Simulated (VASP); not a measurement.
Runs of VASP 6.6.1 on Sr. The structure is that of space group P6_3/mmc (No. 194), or close to it. The cells are those of the table. This isn't the form of Sr at room conditions, which is fcc.

```tsv
cell	further INCAR settings	gap on the mesh (eV)	pressure (GPa)
a = 4.138, b = 4.138, c = 7.050 Å, angles 90.0, 90.0, 120.0°, 2 atoms	ALGO = Fast; EDIFF = 1e-06; NBANDS = 17	none	(a)
a = 4.138, b = 4.138, c = 6.768 Å, angles 90.0, 90.0, 120.0°, 2 atoms	ALGO = Fast; EDIFF = 1e-06; NBANDS = 17	none	0.6
a = 3.965, b = 3.965, c = 7.050 Å, angles 90.0, 90.0, 120.0°, 2 atoms	ALGO = Fast; EDIFF = 1e-06; NBANDS = 17	none	(b)
a = 3.965, b = 3.965, c = 7.332 Å, angles 90.0, 90.0, 120.0°, 2 atoms	ALGO = Fast; EDIFF = 1e-07; NBANDS = 17	none	0.8
a = 3.965, b = 3.965, c = 7.614 Å, angles 90.0, 90.0, 120.0°, 2 atoms	ALGO = Fast; EDIFF = 1e-06; NBANDS = 17	none	0.4
```

Alike in all rows: task single point; level PBEsol; potentials or basis VASP PAW PBE potentials, release 64 (Sr_sv); no spin polarisation; k mesh 12 × 12 × 8; cutoff (eV) 520; smearing gaussian 0.15 eV.

Question: Fill in the values left out.

Answer: (a) 0.0; (b) 1.3.

Caveats: the PAW data sets were made with another functional, which shifts forces and pressure a little.

A k mesh can miss the band edges, and the runs leave out spin-orbit coupling on Sr.

A gap of «none» marks levels without a gap at the run's occupations.

Cost: 5 timed runs behind this (PBEsol single point; inputs of 2 atoms) needed 4.4 to 5.5 min of wall time each (median 4.7 min), on one MPI rank of Intel Xeon 8259CL. Launch command: `mpirun -np 1 vasp_std > vasp.out`. The hosts were shared with other jobs.
